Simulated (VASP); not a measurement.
# Y2AlSi2 (P1) in VASP: a series of runs

The runs below take Y2AlSi2 through single point, with LDA.

All numbers are computed with VASP 6.6.1; they aren't measurements. Logs are shortened: lines on timing, memory, paths and dates and some standing lists are left out, and cuts for length are marked.

### Step 1. The cell of the first run

The typed cell holds 20 atoms: a = 8.361 Å, b = 5.934 Å, c = 8.943 Å, α = 90.00°, β = 90.00°, γ = 90.00°.

### Step 2. Single point, LDA

File INCAR:

```
PREC = Accurate ; ENCUT = 520
EDIFF = 1E-6 ; ISMEAR = -1
SIGMA = 0.36 ; LREAL = Auto
LASPH = T ; NELM = 100
ALGO = Normal ; ISIF = 2
LWAVE = F ; LCHARG = F
GGA = CA ; NBANDS = 82
```

File KPOINTS:

```
Automatic mesh
0
Gamma
  2 2 1
```

File POSCAR:

```
Y2AlSi2
1.0
    8.3614690000      0.0000000000      0.0000000000
    0.0000000000      5.9335460000      0.0000000000
    0.0000000000      0.0000000000      8.9426430000
Y Al Si
8 4 8
Direct
    0.2190643773     -0.0141567960      0.2408572052
   -0.0434732222      0.5856194593      0.2271028822
    0.7139415335     -0.0398581219      0.2306924250
    0.5560147386      0.4516523509      0.2009808510
    0.5140005901      0.5050605490      0.8041246866
    0.2614492740      0.0318359376      0.7513103229
   -0.0151289205      0.5733670894      0.7813461859
    0.7378966543      0.0736490456      0.7176513700
    0.0691864073      0.0240328465      0.0005367541
    0.5213677166     -0.1629716867      0.0270166214
    0.2528144277      0.6639200235      0.5500834597
    0.7674249585      0.5843217530      0.4778900377
    0.2839931596      0.2839111722      0.0013754323
    0.0433895049      0.2354915593      0.4461656358
    0.7996082985      0.2672263769      0.0319815965
    0.5355877059      0.3028206068      0.4949096145
    0.5091569436      0.8490201306      0.5173973735
    0.2543332996      0.7090363840     -0.0242993039
    0.0141482316      0.8701879112      0.4775322016
    0.7549032353      0.6242809949     -0.0242657568
```

Potentials or basis: VASP PAW LDA potentials, release 64 (Y_sv, Al, Si).

On the command line:

```bash
cat potpaw_LDA.64/Y_sv/POTCAR potpaw_LDA.64/Al/POTCAR potpaw_LDA.64/Si/POTCAR > POTCAR
mpirun -np 1 vasp_std > vasp.out
```

OUTCAR:

```text
PREC = Accurate
   ENCUT = 520
   EDIFF = 1E-6
   ISMEAR = -1
   LREAL = Auto
   LASPH = T
   NELM = 100
   ISIF = 2
   GGA = CA

 ion  position               nearest neighbor table
   1  0.219  0.986  0.241-   9 2.50  14 2.78  19 2.81  13 2.83  18 2.90   2 3.24  10 3.29  11 3.37
                            17 3.56   4 3.96   3 4.14   2 4.18   3 4.23   4 4.26
   2  0.957  0.586  0.227-  12 2.74  20 2.82  19 2.85  15 2.89  14 2.95   3 3.01   1 3.24   9 3.43
                            18 3.43   4 3.45  11 3.83   7 3.99   1 4.18   3 4.23
   3  0.714  0.960  0.231-  10 2.54  15 2.64   2 3.01  20 3.05  17 3.15  12 3.17   4 3.21   4 3.30
                            19 3.39  16 3.46   9 3.63  14 3.74   1 4.14   1 4.23   2 4.23
   4  0.556  0.452  0.201-  15 2.76  16 2.78  10 2.78  20 2.81  13 3.06  12 3.14   3 3.21   3 3.30
                             2 3.45  18 3.57   5 3.58  17 3.70   1 3.96   1 4.26
   5  0.514  0.505  0.804-  20 2.63  10 2.80  13 2.92  18 2.92  16 3.02   8 3.26  17 3.28  11 3.29
                            15 3.44   6 3.54   4 3.58  12 3.64   6 3.80   8 3.94   7 3.96
   6  0.261  0.032  0.751-  13 2.70   9 2.75  18 2.77  11 2.83  17 3.14  19 3.35  10 3.48  14 3.50
                             5 3.54   7 3.58  16 3.62   5 3.80   7 3.97   8 4.00
   7  0.985  0.573  0.781-  20 2.61  18 2.96  11 3.10  19 3.25  12 3.27  15 3.27   9 3.39   6 3.58
                            13 3.62  14 3.64   8 3.66   8 3.66   5 3.96   6 3.97   2 3.99
   8  0.738  0.074  0.718-  17 2.94  16 2.95  15 3.08   5 3.26  19 3.38  20 3.53  10 3.59  12 3.62
                            14 3.65   7 3.66   7 3.66  12 3.72   9 3.76   5 3.94   6 4.00
   9  0.069  0.024  0.001-  13 2.37  18 2.44   1 2.50  15 2.69   6 2.75   7 3.39   2 3.43   3 3.63
                             8 3.76
  10  0.521  0.837  0.027-  20 2.37  18 2.40   3 2.54   4 2.78   5 2.80   1 3.29   6 3.48   8 3.59

  11  0.253  0.664  0.550-  17 2.43  19 2.43   6 2.83   7 3.10  14 3.22  16 3.23   5 3.29   1 3.37
                             2 3.83
  12  0.767  0.584  0.478-  16 2.56  19 2.67  17 2.69   2 2.74  14 3.11   4 3.14   3 3.17   7 3.27
                             8 3.62   5 3.64   8 3.72
  13  0.284  0.284  0.001-   9 2.37  18 2.55   6 2.70   1 2.83   5 2.92   4 3.06   7 3.62
  14  0.043  0.235  0.446-  19 2.20   1 2.78   2 2.95  12 3.11  11 3.22   6 3.50   7 3.64   8 3.65
                             3 3.74
  15  0.800  0.267  0.032-  20 2.21   3 2.64   9 2.69   4 2.76   2 2.89   8 3.08   7 3.27   5 3.44

  16  0.536  0.303  0.495-  12 2.56  17 2.71   4 2.78   8 2.95   5 3.02  11 3.23   3 3.46   6 3.62

  17  0.509  0.849  0.517-  11 2.43  12 2.69  16 2.71   8 2.94   6 3.14   3 3.15   5 3.28   1 3.56
                             4 3.70
  18  0.254  0.709  0.976-  10 2.40   9 2.44  13 2.55   6 2.77   1 2.90   5 2.92   7 2.96   2 3.43
                             4 3.57
  19  0.014  0.870  0.478-  14 2.20  11 2.43  12 2.67   1 2.81   2 2.85   7 3.25   6 3.35   8 3.38
                             3 3.39
  20  0.755  0.624  0.976-  15 2.21  10 2.37   7 2.61   5 2.63   4 2.81   2 2.82   3 3.05   8 3.53

  LATTYP: Found a simple orthorhombic cell.
 ALAT       =     5.9335460000
 B/A-ratio  =     1.4091858393
 C/A-ratio  =     1.5071330028

  Lattice vectors:

 A1 = (   0.0000000000,  -5.9335460000,   0.0000000000)
 A2 = (   8.3614690000,   0.0000000000,   0.0000000000)
 A3 = (   0.0000000000,   0.0000000000,   8.9426430000)

Analysis of symmetry for initial positions (statically):
=====================================================================
 Subroutine PRICEL returns:
 Original cell was already a primitive cell.

 Routine SETGRP: Setting up the symmetry group for a
 simple orthorhombic supercell.

 Subroutine GETGRP returns: Found  1 space group operations
 (whereof  1 operations were pure point group operations)
 out of a pool of  8 trial point group operations.

The static configuration has the point symmetry C_1 .

Analysis of symmetry for dynamics (positions and initial velocities):
=====================================================================
 Subroutine PRICEL returns:
 Original cell was already a primitive cell.

 Routine SETGRP: Setting up the symmetry group for a
 simple orthorhombic supercell.

 Subroutine GETGRP returns: Found  1 space group operations
 (whereof  1 operations were pure point group operations)
 out of a pool of  8 trial point group operations.

The dynamic configuration has the point symmetry C_1 .

 Subroutine INISYM returns: Found  1 space group operations
 (whereof  1 operations are pure point group operations),
 and found     1 'primitive' translations

----------------------------------------------------------------------------------------

                                     Primitive cell

[... 62 lines left out ...]

 Generating k-lattice:

  Cartesian coordinates                     Fractional coordinates (reciprocal lattice)
     0.059798105  0.000000000  0.000000000     0.500000000  0.000000000  0.000000000
     0.000000000  0.084266643  0.000000000     0.000000000  0.500000000  0.000000000
     0.000000000  0.000000000  0.111823764     0.000000000  0.000000000  1.000000000

  Length of vectors
     0.059798105  0.084266643  0.111823764

  Shift w.r.t. Gamma in fractional coordinates (k-lattice)
     0.000000000  0.000000000  0.000000000

 Subroutine IBZKPT returns following result:
 ===========================================

 Found      4 irreducible k-points:

 Following reciprocal coordinates:
            Coordinates               Weight
  0.000000  0.000000  0.000000      1.000000
  0.500000  0.000000  0.000000      1.000000
  0.000000  0.500000  0.000000      1.000000
  0.500000  0.500000  0.000000      1.000000
   k-points           NKPTS =      4   k-points in BZ     NKDIM =      4   number of bands    NBANDS=     82
   number of dos      NEDOS =    301   number of ions     NIONS =     20
   total plane-waves  NPLWV = 215040
   dimension x,y,z NGX =    64 NGY =   48 NGZ =   70
   dimension x,y,z NGXF=   128 NGYF=   96 NGZF=  140
   ions per type =               8   4   8
   NGX,Y,Z   is equivalent  to a cutoff of  12.72, 13.45, 13.01 a.u.
   NGXF,Y,Z  is equivalent  to a cutoff of  25.45, 26.90, 26.03 a.u.
 SYSTEM =  unknown system
   PREC   = accura    normal or accurate (medium, high low for compatibility)
   ISTART =      0    job   : 0-new  1-cont  2-samecut
   ICHARG =      2    charge: 1-file 2-atom 10-const
   ISPIN  =      1    spin polarized calculation?
   LNONCOLLINEAR =      F non collinear calculations
   LSORBIT =      F    spin-orbit coupling
   LASPH  =      T    aspherical Exc in radial PAW
   ENCUT  =  520.0 eV  38.22 Ry    6.18 a.u.  15.55 11.03 16.63*2*pi/ulx,y,z
   NELM   =    100;   NELMIN=  2; NELMDL= -5     # of ELM steps
   EDIFF  = 0.1E-05   stopping-criterion for ELM
   LREAL  =      T    real-space projection
   EDIFFG = 0.1E-04   stopping-criterion for IOM
   NSW    =      0    number of steps for IOM
   IBRION =     -1    ionic relax: 0-MD 1-quasi-New 2-CG
   NFREE  =      0    steps in history (QN), initial steepest desc. (CG)
   ISIF   =      2    stress and relaxation
   ISYM   =      2    0-nonsym 1-usesym 2-fastsym
   POTIM  = 0.5000    time-step for ionic-motion
   TEBEG  =    0.0;   TEEND  =   0.0 temperature during run
   PSTRESS=    0.0 pullay stress
   NELECT =     132.0000    total number of electrons
   NUPDOWN=      -1.0000    fix difference up-down
   EMIN   =  10.00;   EMAX   =-10.00  energy-range for DOS
   EFERMI =   0.00;   METHOD = LEGACY
   ISMEAR =    -1;   SIGMA  =   0.36  broadening in eV -4-tet -1-fermi 0-gaus
   EFERMI_NEDOS =   21; number of points for ismear=-14 and -15
   IALGO  =     38    algorithm
   IMIX   =      4    mixing-type and parameters
     AMIX     =   0.40;   BMIX     =  1.00
     AMIX_MAG =   1.60;   BMIX_MAG =  1.00
  volume/ion in A,a.u.               =      22.18       149.70
  Fermi-wavevector in a.u.,A,eV,Ry     =   1.092895  2.065273 16.251072  1.194420
  Thomas-Fermi vector in A             =   2.229170
   LORBIT       =      0    0 simple, 1 ext, 2 COOP (PROOUT), +10 PAW based schemes
   GGA     = CA    functional components
   LHFCALC =     F    Hartree Fock is set to
   AEXX    =    0.0000 exact exchange contribution
   IVDW    =     0    specifies the selected vdW correction
   LEPSILON=     F    determine dielectric tensor
   LRPA    =     F    only Hartree local field effects (RPA)
 non-spin polarized calculation
  energy-cutoff  :      520.00
  volume of cell :      443.67
 maximum number of plane-waves:     11994
 NGX is ok and might be reduce to    64
   NGX = 31   NGY = 23   NGZ = 33

 number of electron     132.0000001 magnetization

 Free energy of the ion-electron system (eV)
  ---------------------------------------------------
  ext. energy  EPLUGINS =         0.00000000
  ---------------------------------------------------
  free energy    TOTEN  =      -125.30159165 eV

  energy without entropy =     -120.28528109  energy(sigma->0) =     -122.79343637

 E-fermi :   5.0397     XC(G=0): -10.0957

 val. band max:        5.0339017079   @ k =   0.5000   0.0000   0.0000
 cond. band min:       5.0632280645   @ k =   0.0000   0.5000   0.0000
 fundamental gap:      0.0293263566
 Fermi energy:         5.0397002391

 k-point     1 :       0.0000    0.0000    0.0000
  band No.  band energies     occupation
      1     -37.5338      2.00000
      2     -37.2022      2.00000
      3     -36.9851      2.00000
      4     -36.8896      2.00000
      5     -36.8471      2.00000
      6     -36.7993      2.00000
[... 313 lines left out ...]
     77       6.8327      0.01365
     78       6.9850      0.00896
 [bands above 78 left out]

------------------------ aborting loop because EDIFF is reached ----------------------------------------

  FORCE on cell =-STRESS in cart. coord.  units (eV):
  Direction    XX          YY          ZZ          XY          YZ          ZX
  --------------------------------------------------------------------------------------
  -------------------------------------------------------------------------------------
  Total        0.4492144     12.3193266      5.7178677      2.0451818      4.6371942      2.5864010
  in kB        1.6221890     44.4871679     20.6481854      7.3854969     16.7456911      9.3399305
  external PRESSURE =      22.2525141 kB  Pullay stress =       0.0000000 kB

 VOLUME and BASIS-vectors are now :
 -----------------------------------------------------------------------------
  energy-cutoff  :      520.00
  volume of cell :      443.67
      direct lattice vectors                 reciprocal lattice vectors
     8.361469000  0.000000000  0.000000000     0.119596210  0.000000000  0.000000000
     0.000000000  5.933546000  0.000000000     0.000000000  0.168533285  0.000000000
     0.000000000  0.000000000  8.942643000     0.000000000  0.000000000  0.111823764

 POSITION                                       TOTAL-FORCE (eV/Angst)
 -----------------------------------------------------------------------------------
      1.83170      5.84955      2.15390         3.384790      0.330579      2.889365
      7.99797      3.47480      2.03090         2.503364     -2.020884     -1.229428
      5.96960      5.69705      2.06300         1.846833      1.125491      3.625180
      4.64910      2.67990      1.79730        -1.717058     -0.038244      0.650490
      4.29780      2.99680      7.19100        -1.233580     -0.060736     -2.171389
      2.18610      0.18890      6.71870         1.022929      0.288601     -2.374928
[... 12 lines left out ...]
      0.11830      5.16330      4.27040        -1.274732     -0.978714      1.085770
      6.31210      3.70420      8.72564         0.342328      2.228558      0.759891
 -----------------------------------------------------------------------------------
    total drift:                                0.009838     -0.000735      0.003560

  FREE ENERGIE OF THE ION-ELECTRON SYSTEM (eV)
  ---------------------------------------------------
  free  energy   TOTEN  =      -125.3015916469 eV

  energy  without entropy=     -120.2852810923  energy(sigma->0) =     -122.79343637
```

Wall time 3.4 min (1 thread of Intel Xeon 6975P-C (Granite Rapids), shared host); peak memory 0.4 GiB.

Results:

* Free energy: -125.3016 eV
* Pressure: 2.2 GPa
* Largest force: 4.463 eV/Å
* Band gap on the k mesh: 0.10 eV (least direct gap 0.19 eV)

Forces in eV/Å, atoms in the order of the input:
```
Y    3.385  0.331  2.889
Y    2.503 -2.021 -1.229
Y    1.847  1.125  3.625
Y   -1.717 -0.038  0.650
Y   -1.234 -0.061 -2.171
Y    1.023  0.289 -2.375
Y    1.534 -0.782 -0.878
Y    0.856 -1.087 -0.164
Al  -4.043  0.058 -1.757
Al  -2.220  1.951 -1.864
Al   0.235 -1.823 -0.724
Al  -0.691 -0.157  1.397
Si   0.450  1.754  0.412
Si  -0.638  2.214  0.982
Si   0.413 -0.721 -1.588
Si  -0.569 -1.130  0.619
Si   0.297  0.479 -0.273
Si  -0.498 -1.630  0.604
Si  -1.275 -0.979  1.086
Si   0.342  2.229  0.760
```

Caveat: the k points lie up to 0.70 Å⁻¹ apart; so wide a smearing shifts energies and pressures; forces of over 1 eV/Å act on the atoms, so gaps and moduli don't describe the material at rest. A k mesh can miss the band edges.

### Step 3. Single point, LDA

File INCAR:

```
SYSTEM = Y2AlSi2
PREC = Accurate
ENCUT = 520
EDIFF = 1E-7
ISMEAR = -1
SIGMA = 0.36
LREAL = Auto
LASPH = .True.
NELM = 100
ALGO = Normal
ISIF = 2
LWAVE = .False.
LCHARG = .True.
GGA = CA
LELF = .True.
LVHAR = .True.
NBANDS = 82
```

File KPOINTS:

```
regular mesh
0
Gamma
  2 2 1
  0 0 0
```

File POSCAR:

```
Y2AlSi2
1.0
    8.3614690000      0.0000000000      0.0000000000
    0.0000000000      5.9335460000      0.0000000000
    0.0000000000      0.0000000000      8.9426430000
Y Al Si
8 4 8
Direct
    0.2075592220      0.0252462861      0.2682428450
   -0.0364170459      0.6324042992      0.2350535518
    0.6672392136     -0.0221789803      0.2717093817
    0.5096353284      0.4209961463      0.2161329710
    0.4837786279      0.5455590974      0.7637674902
    0.2827373994      0.0428580144      0.7403851412
   -0.0092926255      0.6128881448      0.7702309038
    0.7782962539      0.1310683359      0.7267538243
   -0.0031692996      0.1533315828     -0.0208663144
    0.4002406754     -0.1072377293      0.0215484393
    0.2491069452      0.5380930728      0.5108668656
    0.7174815813      0.6421960831      0.4688770423
    0.2860262951      0.2519572613     -0.0048755161
    0.0416553598      0.3007645007      0.4233200408
    0.7421303601      0.2880570910      0.0340391537
    0.4801787820      0.2699060562      0.5385991591
    0.5243337026      0.9117145127      0.5311964259
    0.1427500359      0.6447409357     -0.0088340774
   -0.0311189338      0.9626789781      0.5624399856
    0.7198017478      0.6501002942     -0.0457582842
```

Potentials or basis: VASP PAW LDA potentials, release 64 (Y_sv, Al, Si).

On the command line:

```bash
cat potpaw_LDA.64/Y_sv/POTCAR potpaw_LDA.64/Al/POTCAR potpaw_LDA.64/Si/POTCAR > POTCAR
mpirun -np 1 vasp_std > vasp.out
```

Wall time 6.8 min (1 thread of Intel Xeon 6975P-C (Granite Rapids), shared host); peak memory 0.41 GiB.

The run converged. Its results:

```
Free energy            : -122.9366 eV
Pressure               : 3.9 GPa
Largest force          : 4.899 eV/Å
Band gap on the k mesh : zero (bands 66 and 67 overlap by 0.11 eV)
```

Forces on the atoms (eV/Å):
```
Y    1.182 -0.600  0.187
Y   -1.110 -1.259 -0.302
Y    1.089  1.104 -1.178
Y   -1.335  2.152 -0.083
Y   -0.617  1.190  1.361
Y   -1.844 -0.848 -1.958
Y   -1.885 -1.098 -3.496
Y   -3.345  0.823  1.314
Al   1.336 -0.973  0.253
Al   1.650 -1.493  0.265
Al   0.472  1.056  0.000
Al   0.970 -1.825  1.547
Si  -0.261  2.280  0.820
Si  -2.241 -0.381  2.220
Si  -0.106 -0.240 -0.276
Si   0.895  0.908 -1.990
Si  -1.477 -2.039  1.108
Si   4.002  1.157  2.577
Si   2.566 -1.388 -3.732
Si   0.057  1.475  1.364
```

Stress tensor (GPa, compression positive):
```
 2.63 -2.74 -0.84
-2.74  4.87  2.05
-0.84  2.05  4.24
```

Levels at points of the mesh, in eV from the Fermi level:
```tsv
k point	band 64	band 65	band 66	band 67	band 68	band 69
(0.00, 0.00, 0.00)	-0.36	-0.31	-0.03	0.33	0.42	0.53
(0.50, 0.00, 0.00)	-0.58	-0.39	-0.31	-0.14	0.04	0.22
(0.00, 0.50, 0.00)	-0.28	-0.20	-0.05	-0.01	0.07	0.32
(0.50, 0.50, 0.00)	-0.27	-0.17	-0.05	0.01	0.28	0.48
```

Caveat: the k points lie up to 0.70 Å⁻¹ apart; so wide a smearing shifts energies and pressures; forces of over 1 eV/Å act on the atoms, so gaps and moduli don't describe the material at rest.

(Continued in part 2 of 2.)

The gap in the log of VASP goes by the Fermi energy; the results here count the filled bands.